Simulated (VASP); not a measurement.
# Cd7S (P-6m2) in VASP: notebook

Cd7S is run at these levels: PBE; tasks: single point.

All numbers are computed with VASP 6.6.1; they aren't measurements. Logs are shortened: lines on timing, memory, paths and dates and some standing lists are left out, and cuts for length are marked.

## (1) The cell of the first run

The structure is hexagonal, space group P-6m2 (No. 187). Conventional cell: a = 7.119 Å, b = 7.119 Å, c = 4.394 Å, α = 90.00°, β = 90.00°, γ = 120.00°. Cd (site symmetry mm2) has 10 Cd at 3.03 to 3.80 Å and 2 S at 3.56 Å within 4.0 Å. Within 3.9 Å of Cd (site symmetry mm2) lie 2 S at 2.89 Å and 10 Cd at 3.03 to 3.87 Å. Within 4.1 Å of Cd (site symmetry -6m2) lie 12 Cd at 3.10 to 3.56 Å. Within 3.8 Å of S (site symmetry -6m2) lie 12 Cd at 2.89 to 3.56 Å.

The cell was generated, and may not be a known phase.

## (2) Single point, PBE

File INCAR:

```
SYSTEM = Cd7S
  PREC = Accurate
  ENCUT = 500
  EDIFF = 1E-6
  ISMEAR = 0
  SIGMA = 0.2
  LREAL = .False.
  LASPH = .True.
  NELM = 120
  ALGO = Normal
  ISIF = 2
  LWAVE = .False.
  LCHARG = .True.
  GGA = PE
  LELF = .True.
  LVHAR = .True.
  NBANDS = 55
  GGA_COMPAT = .False.
```

File KPOINTS:

```
regular mesh
0
Gamma
  3 3 3
  0 0 0
```

File POSCAR:

```
Cd7S
1.0
    7.1190007441      0.0000000028      0.0000000000
   -3.5595003745      6.1652354925      0.0000000000
    0.0000000000      0.0000000000      4.3935753553
Cd S
7 1
Direct
    0.0222268825      0.5111134413      0.0000000000
    0.4888865587      0.9777731175      0.0000000000
    0.4888865587      0.5111134413      0.0000000000
    0.1523287310      0.8476712690      0.5000000000
    0.1523287310      0.3046574621      0.5000000000
    0.6953425379      0.8476712690      0.5000000000
    0.6666666667      0.3333333333      0.5000000000
    0.0000000000      0.0000000000      0.0000000000
```

Potentials or basis: VASP PAW PBE potentials, release 64 (Cd, S).

The run is started by

```bash
$ cat potpaw_PBE.64/Cd/POTCAR potpaw_PBE.64/S/POTCAR > POTCAR
$ mpirun -np 1 vasp_std > vasp.out
```

OUTCAR:

```text
SYSTEM = Cd7S
   PREC = Accurate
   ENCUT = 500
   EDIFF = 1E-6
   ISMEAR = 0
   LREAL = .False.
   LASPH = .True.
   NELM = 120
   ISIF = 2
   GGA = PE

 ion  position               nearest neighbor table
   1  0.022  0.511  0.000-   4 3.03   4 3.03   5 3.03   5 3.03   7 3.10   7 3.10   2 3.32   3 3.32

   2  0.489  0.978  0.000-   4 3.03   4 3.03   6 3.03   6 3.03   7 3.10   7 3.10   1 3.32   3 3.32

   3  0.489  0.511  0.000-   6 3.03   6 3.03   5 3.03   5 3.03   7 3.10   7 3.10   2 3.32   1 3.32

   4  0.152  0.848  0.500-   8 2.89   8 2.89   1 3.03   1 3.03   2 3.03   2 3.03   5 3.25   6 3.25
                             7 3.56   7 3.56
   5  0.152  0.305  0.500-   8 2.89   8 2.89   3 3.03   3 3.03   1 3.03   1 3.03   6 3.25   4 3.25
                             7 3.56   7 3.56
   6  0.695  0.848  0.500-   8 2.89   8 2.89   3 3.03   3 3.03   2 3.03   2 3.03   5 3.25   4 3.25
                             7 3.56   7 3.56
   7  0.667  0.333  0.500-   2 3.10   2 3.10   1 3.10   1 3.10   3 3.10   3 3.10   6 3.56   5 3.56
                             4 3.56   4 3.56   6 3.56   5 3.56
   8  0.000  0.000  0.000-   4 2.89   4 2.89   5 2.89   5 2.89   6 2.89   6 2.89

  LATTYP: Found a hexagonal cell.
 ALAT       =     7.1190007441
 C/A-ratio  =     0.6171618059

  Lattice vectors:

 A1 = (   7.1190007441,   0.0000000028,   0.0000000000)
 A2 = (  -3.5595003745,   6.1652354925,   0.0000000000)
 A3 = (   0.0000000000,   0.0000000000,   4.3935753553)

Analysis of symmetry for initial positions (statically):
=====================================================================
 Subroutine PRICEL returns:
 Original cell was already a primitive cell.

 Routine SETGRP: Setting up the symmetry group for a
 hexagonal supercell.

 Subroutine GETGRP returns: Found 12 space group operations
 (whereof 12 operations were pure point group operations)
 out of a pool of 24 trial point group operations.

The static configuration has the point symmetry D_3h.

Analysis of symmetry for dynamics (positions and initial velocities):
=====================================================================
 Subroutine PRICEL returns:
 Original cell was already a primitive cell.

 Routine SETGRP: Setting up the symmetry group for a
 hexagonal supercell.

 Subroutine GETGRP returns: Found 12 space group operations
 (whereof 12 operations were pure point group operations)
 out of a pool of 24 trial point group operations.

The dynamic configuration has the point symmetry D_3h.

 Subroutine INISYM returns: Found 12 space group operations
 (whereof 12 operations are pure point group operations),
 and found     1 'primitive' translations

----------------------------------------------------------------------------------------

                                     Primitive cell

  volume of cell :     192.8354

  direct lattice vectors                    reciprocal lattice vectors
     7.119000744  0.000000003  0.000000000     0.140469152  0.081099903  0.000000000
    -3.559500374  6.165235492  0.000000000    -0.000000000  0.162199806  0.000000000
     0.000000000  0.000000000  4.393575355     0.000000000  0.000000000  0.227605064

  length of vectors
     7.119000744  7.119000744  4.393575355     0.162199806  0.162199806  0.227605064

  position of ions in fractional coordinates (direct lattice)
     0.022226883  0.511113441  0.000000000
     0.488886559  0.977773117  0.000000000
     0.488886559  0.511113441  0.000000000
     0.152328731  0.847671269  0.500000000
     0.152328731  0.304657462  0.500000000
     0.695342538  0.847671269  0.500000000
     0.666666667  0.333333333  0.500000000
     0.000000000  0.000000000  0.000000000

  ion indices of the primitive-cell ions
   primitive index   ion index
                 1           1
                 2           2
                 3           3
                 4           4
                 5           5
                 6           6
                 7           7
                 8           8

----------------------------------------------------------------------------------------

 KPOINTS: regular mesh

Automatic generation of k-mesh.
 Grid dimensions read from file:
 generate k-points for:    3    3    3

 Generating k-lattice:

  Cartesian coordinates                     Fractional coordinates (reciprocal lattice)
     0.046823051  0.027033301  0.000000000     0.333333333  0.000000000  0.000000000
    -0.000000000  0.054066602  0.000000000     0.000000000  0.333333333  0.000000000
     0.000000000  0.000000000  0.075868355     0.000000000  0.000000000  0.333333333

  Length of vectors
     0.054066602  0.054066602  0.075868355

  Shift w.r.t. Gamma in fractional coordinates (k-lattice)
     0.000000000  0.000000000  0.000000000

 Subroutine IBZKPT returns following result:
 ===========================================

 Found      6 irreducible k-points:

 Following reciprocal coordinates:
            Coordinates               Weight
  0.000000  0.000000  0.000000      1.000000
  0.333333  0.000000  0.000000      6.000000
  0.333333  0.333333  0.000000      2.000000
  0.000000  0.000000  0.333333      2.000000
  0.333333  0.000000  0.333333     12.000000
  0.333333  0.333333  0.333333      4.000000
   k-points           NKPTS =      6   k-points in BZ     NKDIM =      6   number of bands    NBANDS=     55
   number of dos      NEDOS =    301   number of ions     NIONS =      8
   total plane-waves  NPLWV =  93312
   dimension x,y,z NGX =    54 NGY =   54 NGZ =   32
   dimension x,y,z NGXF=   108 NGYF=  108 NGZF=   64
   ions per type =               7   1
   NGX,Y,Z   is equivalent  to a cutoff of  12.61, 12.61, 12.11 a.u.
   NGXF,Y,Z  is equivalent  to a cutoff of  25.22, 25.22, 24.22 a.u.
 SYSTEM =  Cd7S
   PREC   = accura    normal or accurate (medium, high low for compatibility)
   ISTART =      0    job   : 0-new  1-cont  2-samecut
   ICHARG =      2    charge: 1-file 2-atom 10-const
   ISPIN  =      1    spin polarized calculation?
   LNONCOLLINEAR =      F non collinear calculations
   LSORBIT =      F    spin-orbit coupling
   LASPH  =      T    aspherical Exc in radial PAW
   ENCUT  =  500.0 eV  36.75 Ry    6.06 a.u.  12.98 12.98  8.01*2*pi/ulx,y,z
   NELM   =    120;   NELMIN=  2; NELMDL= -5     # of ELM steps
   EDIFF  = 0.1E-05   stopping-criterion for ELM
   LREAL  =      F    real-space projection
   EDIFFG = 0.1E-04   stopping-criterion for IOM
   NSW    =      0    number of steps for IOM
   IBRION =     -1    ionic relax: 0-MD 1-quasi-New 2-CG
   NFREE  =      0    steps in history (QN), initial steepest desc. (CG)
   ISIF   =      2    stress and relaxation
   ISYM   =      2    0-nonsym 1-usesym 2-fastsym
   POTIM  = 0.5000    time-step for ionic-motion
   TEBEG  =    0.0;   TEEND  =   0.0 temperature during run
   PSTRESS=    0.0 pullay stress
   NELECT =      90.0000    total number of electrons
   NUPDOWN=      -1.0000    fix difference up-down
   EMIN   =  10.00;   EMAX   =-10.00  energy-range for DOS
   EFERMI =   0.00;   METHOD = LEGACY
   ISMEAR =     0;   SIGMA  =   0.20  broadening in eV -4-tet -1-fermi 0-gaus
   EFERMI_NEDOS =   21; number of points for ismear=-14 and -15
   IALGO  =     38    algorithm
   IMIX   =      4    mixing-type and parameters
     AMIX     =   0.40;   BMIX     =  1.00
     AMIX_MAG =   1.60;   BMIX_MAG =  1.00
  volume/ion in A,a.u.               =      24.10       162.66
  Fermi-wavevector in a.u.,A,eV,Ry     =   1.269872  2.399711 21.940426  1.612576
  Thomas-Fermi vector in A             =   2.402890
   LORBIT       =      0    0 simple, 1 ext, 2 COOP (PROOUT), +10 PAW based schemes
   GGA     = PE    functional components
   LHFCALC =     F    Hartree Fock is set to
   AEXX    =    0.0000 exact exchange contribution
   IVDW    =     0    specifies the selected vdW correction
   LEPSILON=     F    determine dielectric tensor
   LRPA    =     F    only Hartree local field effects (RPA)
 non-spin polarized calculation
 Gauss-broadening in eV      SIGMA  =   0.20
  energy-cutoff  :      500.00
  volume of cell :      192.84
 maximum number of plane-waves:      4920
 NGX is ok and might be reduce to    54

 number of electron      89.9999985 magnetization

 Free energy of the ion-electron system (eV)
  ---------------------------------------------------
  ext. energy  EPLUGINS =         0.00000000
  ---------------------------------------------------
  free energy    TOTEN  =        -9.06105925 eV

  energy without entropy =       -9.01372979  energy(sigma->0) =       -9.03739452

 E-fermi :   2.1396     XC(G=0): -10.2433

 val. band max:        1.9321333362   @ k =   0.3333   0.0000   0.3333
 cond. band min:       2.2991805575   @ k =   0.3333   0.3333   0.3333
 fundamental gap:      0.3670472213
 Fermi energy:         2.1396076319

 k-point     1 :       0.0000    0.0000    0.0000
  band No.  band energies     occupation
      1     -10.6328      2.00000
      2      -6.9740      2.00000
      3      -6.9740      2.00000
      4      -6.9508      2.00000
      5      -6.9015      2.00000
      6      -6.8876      2.00000
[... 47 lines left out ...]
     54       7.5402      0.00000
     55       7.8486      0.00000

 k-point     2 :       0.3333    0.0000    0.0000
  band No.  band energies     occupation
      1     -10.6139      2.00000
      2      -6.9445      2.00000
      3      -6.9345      2.00000
      4      -6.9094      2.00000
      5      -6.8717      2.00000
      6      -6.8683      2.00000
[... 47 lines left out ...]
     54       7.1739      0.00000
     55       7.7712      0.00000

 k-point     3 :       0.3333    0.3333    0.0000
  band No.  band energies     occupation
      1     -10.6044      2.00000
      2      -6.9927      2.00000
      3      -6.8798      2.00000
      4      -6.8531      2.00000
      5      -6.8504      2.00000
      6      -6.8219      2.00000
[... 47 lines left out ...]
     54       6.7754      0.00000
     55       7.8386      0.00000

 k-point     4 :       0.0000    0.0000    0.3333
  band No.  band energies     occupation
      1     -10.5160      2.00000
      2      -6.8480      2.00000
      3      -6.8367      2.00000
      4      -6.8367      2.00000
      5      -6.7949      2.00000
      6      -6.7949      2.00000
[... 47 lines left out ...]
     54       8.8758      0.00000
     55       8.8769      0.00000

 k-point     5 :       0.3333    0.0000    0.3333
  band No.  band energies     occupation
      1     -10.5036      2.00000
      2      -6.8611      2.00000
      3      -6.8191      2.00000
      4      -6.8076      2.00000
      5      -6.7760      2.00000
      6      -6.7418      2.00000
[... 47 lines left out ...]
     54       6.6981      0.00000
     55       7.8226      0.00000

 k-point     6 :       0.3333    0.3333    0.3333
  band No.  band energies     occupation
      1     -10.4973      2.00000
      2      -6.8310      2.00000
      3      -6.8302      2.00000
      4      -6.7953      2.00000
      5      -6.7738      2.00000
      6      -6.7653      2.00000
[... 47 lines left out ...]
     54       6.4993      0.00000
     55       7.1999      0.00000

------------------------ aborting loop because EDIFF is reached ----------------------------------------

  FORCE on cell =-STRESS in cart. coord.  units (eV):
  Direction    XX          YY          ZZ          XY          YZ          ZX
  --------------------------------------------------------------------------------------
  -------------------------------------------------------------------------------------
  Total        0.4122025      0.4122025      0.9257243     -0.0000000      0.0000000      0.0000000
  in kB        3.4247938      3.4247938      7.6914013     -0.0000000      0.0000000      0.0000000
  external PRESSURE =       4.8469963 kB  Pullay stress =       0.0000000 kB

 VOLUME and BASIS-vectors are now :
 -----------------------------------------------------------------------------
  energy-cutoff  :      500.00
  volume of cell :      192.84
      direct lattice vectors                 reciprocal lattice vectors
     7.119000744  0.000000003  0.000000000     0.140469152  0.081099903  0.000000000
    -3.559500374  6.165235492  0.000000000    -0.000000000  0.162199806  0.000000000
     0.000000000  0.000000000  4.393575355     0.000000000  0.000000000  0.227605064

 POSITION                                       TOTAL-FORCE (eV/Angst)
 -----------------------------------------------------------------------------------
     -1.66108      3.15113      0.00000        -0.050947     -0.029414     -0.000000
     -0.00000      6.02820      0.00000        -0.000000      0.058828     -0.000000
      1.66108      3.15113      0.00000         0.050947     -0.029414     -0.000000
     -1.93286      5.22609      2.19679        -0.019138      0.011049      0.000000
     -0.00000      1.87828      2.19679         0.000000     -0.022099      0.000000
      1.93286      5.22609      2.19679         0.019138      0.011049      0.000000
      3.55950      2.05508      2.19679         0.000000      0.000000     -0.000000
      0.00000      0.00000      0.00000         0.000000      0.000000     -0.000000
 -----------------------------------------------------------------------------------
    total drift:                                0.000001     -0.000001      0.000000

  FREE ENERGIE OF THE ION-ELECTRON SYSTEM (eV)
  ---------------------------------------------------
  free  energy   TOTEN  =        -9.0610592468 eV

  energy  without entropy=       -9.0137297862  energy(sigma->0) =       -9.03739452
```

Wall time 72 s (1 thread of Intel Xeon 8481C, shared host); peak memory 0.3 GiB.

What came out:

- Free energy: -9.0611 eV
- Pressure: 0.5 GPa
- Largest force: 0.059 eV/Å
- Band gap on the k mesh: zero (bands 45 and 46 overlap by 0.71 eV)

Forces in eV/Å, atoms in the order of the input:
```
Cd  -0.051 -0.029  0.000
Cd   0.000  0.059  0.000
Cd   0.051 -0.029  0.000
Cd  -0.019  0.011  0.000
Cd   0.000 -0.022  0.000
Cd   0.019  0.011  0.000
Cd   0.000  0.000  0.000
S    0.000  0.000  0.000
```

Levels at points of the mesh, in eV from the Fermi level:
```tsv
k point	band 41	band 42	band 43	band 44	band 45	band 46	band 47	band 48
(0.00, 0.00, 0.00)	-3.15	-2.85	-2.71	-0.47	0.36	0.36	1.63	3.51
```

Caveat: the k points lie up to 0.48 Å⁻¹ apart, too coarse for converged energies and pressures of a metal; semilocal functionals underestimate gaps, and a narrow one can read as zero.

## (3) Single point, PBE

This run uses another cell than the first one, of 22.81 Å³/atom.

File INCAR:

```
PREC = Accurate
ENCUT = 500
EDIFF = 1E-6
ISMEAR = 0
SIGMA = 0.2
LREAL = F
LASPH = T
NELM = 120
ALGO = Normal
ISIF = 2
LWAVE = F
LCHARG = T
GGA = PE
LELF = T
LVHAR = T
NBANDS = 55
GGA_COMPAT = F
```

File KPOINTS:

```
regular mesh
0
Gamma
  3 3 3
```

File POSCAR:

```
Cd7S
1.0
    5.9722658527      0.0000000000      0.0000000000
   -2.9861329263      5.1721339466      0.0000000000
    0.0000000000      0.0000000000      5.9071342372
Cd S
7 1
Direct
    0.8359919618      0.6719839236      0.5000000000
    0.8359919618      0.1640080382      0.5000000000
    0.3280160764      0.1640080382      0.5000000000
    0.3333333333      0.6666666667      0.5000000000
    0.0006241032      0.5003120516      0.0000000000
    0.4996879484     -0.0006241032      0.0000000000
    0.4996879484      0.5003120516      0.0000000000
    0.0000000000      0.0000000000      0.0000000000
```

Potentials or basis: VASP PAW PBE potentials, release 64 (Cd, S).

The run is started by

```bash
$ cat potpaw_PBE.64/Cd/POTCAR potpaw_PBE.64/S/POTCAR > POTCAR
$ mpirun -np 1 vasp_std > vasp.out
```

Wall time 94 s (1 thread of Intel Xeon (Emerald Rapids), shared host); peak memory 0.32 GiB.

It converged, with:

| Property | Result |
| --- | --- |
| Free energy | -9.3325 eV |
| Pressure | 0.0 GPa |
| Largest force | 0.059 eV/Å |
| Band gap on the k mesh | zero (bands 45 and 46 overlap by 0.06 eV) |

Forces on the atoms (eV/Å):
```
Cd   0.000 -0.059  0.000
Cd  -0.051  0.029  0.000
Cd   0.051  0.029  0.000
Cd   0.000  0.000  0.000
Cd  -0.003 -0.002  0.000
Cd   0.000  0.004  0.000
Cd   0.003 -0.002  0.000
S    0.000  0.000  0.000
```

Levels at points of the mesh, in eV from the Fermi level:
| k point | band 41 | band 42 | band 43 | band 44 | band 45 | band 46 | band 47 | band 48 | band 49 | band 50 |
| --- | --- | --- | --- | --- | --- | --- | --- | --- | --- | --- |
| (0.00, 0.00, 0.00) | -2.89 | -1.61 | -1.52 | -1.52 | 0.03 | 0.20 | 0.76 | 0.76 | 2.34 | 2.69 |

Caveat: the k points lie up to 0.40 Å⁻¹ apart; semilocal functionals underestimate gaps, and a narrow one can read as zero.

The gap in the log of VASP goes by the Fermi energy; the results here count the filled bands.